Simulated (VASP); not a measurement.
Input of a VASP 6.6.1 run:

The input INCAR:

```
SYSTEM = C
ALGO = Normal
EDIFF = 1E-7
ENCUT = 520
GGA = PS
ISIF = 2
ISMEAR = 0
LASPH = .TRUE.
LCHARG = .FALSE.
LREAL = .FALSE.
LWAVE = .FALSE.
NBANDS = 11
NELM = 60
PREC = Accurate
SIGMA = 0.01
```

File KPOINTS:

```
k-points
0
G
  14 14 8
  0 0 0
```

POSCAR

```
C
1.0
    2.1293959968     -1.2294225056     -0.0102474541
    2.1293959968      1.2294225056     -0.0102474541
   -1.3973001682      0.0000000000      3.6492604793
C
2
Direct
    0.8333462079      0.8333462079      0.0000376161
    0.1666537921      0.1666537921      0.9999623839
```

Potentials or basis: VASP PAW PBE potentials, release 64 (C).

The run is started by

```bash
$ cat potpaw_PBE.64/C/POTCAR > POTCAR
$ mpirun -np 1 vasp_std > vasp.out
```

Problem. Estimate the pressure.

Solution. 0.6 GPa.

Stress tensor (GPa, compression positive):
```
 0.97  0.00 -0.01
 0.00  0.97  0.00
-0.01  0.00 -0.06
```

Caveat: this functional lacks dispersion, which binds layers or chains, so the pressure and a relaxed spacing across them are unreliable; the PAW data sets were made with another functional, which shifts forces and pressure a little.

Time and hardware: the PBEsol single point behind this (2 atoms in its input) took 78 s of wall time on one MPI rank of Intel Xeon Platinum 8259CL (Skylake/Cascade Lake). The host was shared with other jobs, which can slow a run.
